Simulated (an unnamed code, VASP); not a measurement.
**YAlC6N6: VASP beside the unnamed code**

```
Y Al C N
1.0
     0.00000    5.64364    5.64364
     5.64364    0.00000    5.64364
     5.64364    5.64364    0.00000
Y Al C N
1 1 6 6
Direct
  0.00000 0.00000 0.00000
  0.50000 0.50000 0.50000
  0.77786 0.22214 0.22214
  0.22214 0.77786 0.22214
  0.22214 0.22214 0.77786
  0.22214 0.77786 0.77786
  0.77786 0.22214 0.77786
  0.77786 0.77786 0.22214
  0.67472 0.32528 0.32528
  0.32528 0.67472 0.32528
  0.32528 0.32528 0.67472
  0.32528 0.67472 0.67472
  0.67472 0.32528 0.67472
  0.67472 0.67472 0.32528
```

Alike in both runs: functional PBE; k mesh 4 × 4 × 4; occupations gaussian, width 0.1 eV; no spin polarisation.

The unnamed code relaxed the structure, and its values are those at the end. VASP's run is a single point on that final structure, the one shown.

|  | VASP | unnamed code |
| --- | --- | --- |
| version | VASP 6.6.1 | unnamed code |
| potentials or method | VASP PAW PBE potentials, release 64 (Y_sv, Al, C, N) | scalar-relativistic, plane waves, PAW |
| plane-wave cutoff (eV) | 520 | 420 |
| valence electrons in the cell | 68 | 68 |

The unnamed code gave:

```
gap on the k mesh at the Fermi level (eV) : 4.49
least direct gap on the mesh (eV)         : 4.49
pressure (GPa)                            : 0.3
rms of the force components (eV/Å)        : 0.013
```

Task: What did VASP give for the same quantities?

Result: gap on the k mesh at the Fermi level (eV): 4.49; least direct gap on the mesh (eV): 4.49; pressure (GPa): 0.6; rms of the force components (eV/Å): 0.220.

One of these differences is far larger than is usual between the two programs; its cause wasn't traced.

Noted on VASP's run: the standard files for N, O and F lose accuracy on very short bonds.

Run times:

- unnamed code: 33 s of wall time on 1 thread of an Intel Xeon 6975P-C (Granite Rapids), started by `dft run input.yaml --threads 1 --pin off --max-ram 2560MiB --backend cpu --events-out ev --progress --plain --runs-dir out`.

Each time is that of a single run on a shared host, so it is rough. The unnamed code's time covers its whole relaxation, of 8 steps. The unnamed code was a development build. These times show the scale of the cost.
